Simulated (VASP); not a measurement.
YSb, 2 atoms in the cell. The structure is cubic, space group Fm-3m (No. 225). The conventional cell has a = 6.064 Å, b = 6.064 Å, c = 6.064 Å, α = 90.00°, β = 90.00°, γ = 90.00°. Within 4.0 Å of Y (site symmetry m-3m) lie 6 Sb at 3.03 Å. Sb (site symmetry m-3m) has 6 Y at 3.03 Å within 4.0 Å. 

* Program: VASP 6.6.1
* Task: single point
* Functional: LDA
* Potentials or basis: VASP PAW LDA potentials, release 64 (Y_sv, Sb)
* Cutoff: 500 eV
* k mesh: 8 × 8 × 8
* Occupations: fermi-dirac, width 0.05 eV
* Spin: no spin polarisation
* Dipole correction: no
* Further INCAR settings: ALGO = Normal; EDIFF = 1e-06; NBANDS = 15

Potentials or basis: VASP PAW LDA potentials, release 64 (Y_sv, Sb).

Command:

```bash
$ cat potpaw_LDA.64/Y_sv/POTCAR potpaw_LDA.64/Sb/POTCAR > POTCAR
$ mpirun -np 1 vasp_std > vasp.out
```

Hardware: 1 thread of AMD EPYC 7R13 Processor (Zen 3) (shared host).

**Question.** Estimate the wall time of this run.

**Answer.** Wall time 18 s on 1 thread of AMD EPYC 7R13 Processor (Zen 3), with other jobs on the host, peak memory 0.15 GiB. Counts: scf iterations 13, k points 29.
